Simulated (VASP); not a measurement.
A run of VASP 6.6.1:

The input INCAR:

```
PREC = Accurate
ENCUT = 520
EDIFF = 1E-8
ISMEAR = -1
SIGMA = 0.05
LREAL = F
LASPH = T
NELM = 200
ALGO = Normal
ISIF = 2
LWAVE = F
LCHARG = F
ISPIN = 2
MAGMOM = 2 0
LORBIT = 11
LMAXMIX = 4
GGA = PS
LEFG = T
NBANDS = 20
GGA_COMPAT = F
```

File KPOINTS:

```
regular mesh
0
Gamma
  19 19 19
```

File POSCAR:

```
VN
1.0
    0.0000000000      2.0640000000      2.0640000000
    2.0640000000      0.0000000000      2.0640000000
    2.0640000000      2.0640000000      0.0000000000
V N
1 1
Direct
    0.0000000000      0.0000000000      0.0000000000
    0.5000000000      0.5000000000      0.5000000000
```

Potentials or basis: VASP PAW PBE potentials, release 64 (V_sv, N).

Run with:

```console
$ cat potpaw_PBE.64/V_sv/POTCAR potpaw_PBE.64/N/POTCAR > POTCAR
$ mpirun -np 1 vasp_std > vasp.out
```

Hardware: 1 thread of Oxide Virtual Turin-like Processor (shared host).

Q: How long does it take, and how much memory?

A: Run time: 4.9 min on 1 thread of Oxide Virtual Turin-like Processor, with other jobs on the host, peak memory 0.2 GiB. Counts: scf iterations 18, k points 220.
